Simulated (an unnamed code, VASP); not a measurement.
# Two plane-wave programs on Tl

```
CELL_PARAMETERS angstrom
3.37830 0.00000 0.00000
-1.68915 2.92569 0.00000
0.00000 0.00000 10.97732
ATOMIC_POSITIONS crystal
Tl 0.00000 0.00000 0.00000
Tl 0.00000 0.00000 0.50000
Tl 0.33333 0.66667 0.25000
Tl 0.66667 0.33333 0.75000
```

Alike in both runs: functional LDA; k mesh 11 × 11 × 3; occupations fermi-dirac, width 0.1 eV; no spin polarisation.

The unnamed code relaxed the structure, and its values are those at the end. VASP's run is a single point on that final structure, the one shown.

|  | VASP | unnamed code |
| --- | --- | --- |
| version | VASP 6.6.1 | unnamed code |
| potentials or method | VASP PAW LDA potentials, release 64 (Tl_d), cutoff 520 eV | plane waves (420 eV) with PAW, scalar-relativistic |
| valence electrons in the cell | 52 | 52 |

|  | VASP | unnamed code | unnamed code less VASP |
| --- | --- | --- | --- |
| pressure (GPa) | 0.1 | 0.0 | -0.07 |

LDA's correlation is that of Perdew and Zunger in VASP and of Perdew and Wang (1992) in the unnamed code.

Spin-orbit coupling is off throughout.
